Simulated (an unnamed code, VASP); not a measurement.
Two plane-wave programs on Bi3F

```xyz
4
Lattice="0.0000 3.7561 3.7561 3.7561 0.0000 3.7561 3.7561 3.7561 0.0000" Properties=species:S:1:pos:R:3 pbc="T T T"
Bi    3.7561    3.7561    3.7561
Bi    1.8780    1.8780    1.8780
Bi    5.6341    5.6341    5.6341
F     0.0000    0.0000    0.0000
```

Alike in both runs: functional PBE; k mesh 10 × 10 × 10; occupations gaussian, width 0.1 eV; no spin polarisation.

The unnamed code relaxed the structure, and its values are those at the end. VASP's run is a single point on that final structure, the one shown.

|  | VASP | unnamed code |
| --- | --- | --- |
| version | VASP 6.6.1 | unnamed code |
| potentials or method | VASP PAW PBE potentials, release 64 (Bi_d, F), cutoff 600 eV | scalar-relativistic, plane waves, PAW |
| valence electrons in the cell | 52 | 52 |

|  | VASP | unnamed code | unnamed code less VASP |
| --- | --- | --- | --- |
| gap on the k mesh at the Fermi level (eV) | none | none | - |
| pressure (GPa) | -0.1 | 0.0 | +0.08 |

A gap of «none» marks a metal or a gap that the smearing closes. With one functional, cell and mesh, what is left measures potentials, basis and numerics.

Neither program's run includes spin-orbit coupling.

Run times:

|  | unnamed code | VASP |
| --- | --- | --- |
| wall time | 9.1 s | not given |
| run on | 1 thread | 1 core |
| processor | Intel Xeon 6975P-C (Granite Rapids) | Intel Xeon 6975P-C (Granite Rapids) |
| launch command | `dft run input.yaml --threads 1 --pin off --max-ram 2560MiB --backend cpu --events-out ev --progress --plain --runs-dir out` | `mpirun -np 1 vasp_std > vasp.out` |

Each run was timed once on a host shared with other jobs, which can slow it. The unnamed code's time covers its whole relaxation, of 2 steps. The unnamed code was a development build.
